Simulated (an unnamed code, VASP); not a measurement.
# NaTlS2 in VASP and in the unnamed code

File POSCAR:

```
NaTlS2
1.0
    4.4426791961      0.0000000000      0.0000000000
   -2.2213395981      3.8474730447      0.0000000000
    0.0000000000      0.0000000000      7.7030059370
Na Tl S
1 1 2
Direct
    0.3333333333      0.6666666667     -0.0325652097
    0.6666666667      0.3333333333      0.5351696423
    0.3333333333      0.6666666667      0.3968488856
    0.6666666667      0.3333333333      0.8505466818
```

The input INCAR.step1:

```
  PREC = Accurate
  ENCUT = 400
  EDIFF = 1E-5
  ISMEAR = -1
  SIGMA = 0.02
  LREAL = False
  LASPH = True
  NELM = 120
  ALGO = Normal
  ISIF = 2
  LWAVE = True
  LCHARG = False
  GGA = PE
  NBANDS = 24
  GGA_COMPAT = False
```

Contents of INCAR.step2:

```
  PREC = Accurate
  ENCUT = 400
  EDIFF = 1E-6
  ISMEAR = -1
  SIGMA = 0.02
  LREAL = False
  LASPH = True
  NELM = 120
  ALGO = Normal
  ISIF = 2
  LWAVE = False
  LCHARG = False
  GGA = PE
  LHFCALC = True
  HFSCREEN = 0.2079
  PRECFOCK = Normal
  ISTART = 1
  NBANDS = 24
  GGA_COMPAT = False
```

Contents of KPOINTS:

```
Automatic mesh
0
Gamma
  6 6 2
```

Input for the unnamed code:

```yaml
crystal:
  lattice:
    - [4.4426791961, 0.0, 0.0]
    - [-2.2213395981, 3.8474730447, 0.0]
    - [0.0, 0.0, 7.703005937]
  atoms:
    - { symbol: Na, position: [0.3333333333, 0.6666666667, -0.0325652097] }
    - { symbol: Tl, position: [0.6666666667, 0.3333333333, 0.5351696423] }
    - { symbol: S, position: [0.3333333333, 0.6666666667, 0.3968488856] }
    - { symbol: S, position: [0.6666666667, 0.3333333333, 0.8505466818] }
kpoints:
  mp_grid: { grid: [6, 6, 2] }
  band_path:
    path:
      - [0.0, 0.0, 0.0]
      - [0.5, 0.0, 0.0]
      - [0.3333333333, 0.3333333333, 0.0]
      - [0.0, 0.0, 0.5]
      - [0.5, 0.0, 0.5]
      - [0.3333333333, 0.3333333333, 0.5]
      - [0.0, 0.0, 0.15]
    npoints: 1
hamiltonian:
  xc: hse06
scf:
  occupations: { method: fermi_dirac, width: 0.02 }
  n_extra_bands: 5
output:
  forces: true
  stress: true
  eigenvalues: true
```

Change from the starting cell: hydrostatic strain +5.0%.

Alike in both runs: task single point; functional HSE06; k mesh 6 × 6 × 2; occupations fermi-dirac, width 0.02 eV; no spin polarisation.

|  | VASP | unnamed code |
| --- | --- | --- |
| version | VASP 6.6.1 | unnamed code |
| potentials or method | VASP PAW PBE potentials, release 64 (Na_pv, Tl_d, S) | plane waves, PAW |
| plane-wave cutoff (eV) | 400 | 420 |
| valence electrons in the cell | 32 | 34 |

```tsv
	VASP	unnamed code	unnamed code less VASP
pressure (GPa)	-3.1	-3.0	+0.10
traceless stress, the component that is largest in VASP (GPa)	0.34	0.38	+0.043
rms of the force components (eV/Å)	0.074	0.067	-0.0069
```

Atom by atom the forces differ by 0.010 eV/Å (rms over components). With one functional, cell and mesh, what is left measures potentials, basis and numerics. VASP's potentials hold 32 valence electrons a cell and the unnamed code's 34, so a difference there can come from the potentials and not from the codes. The unnamed code's warnings: stress exchange threshold loose, stress scf threshold loose.

Neither program's run includes spin-orbit coupling.
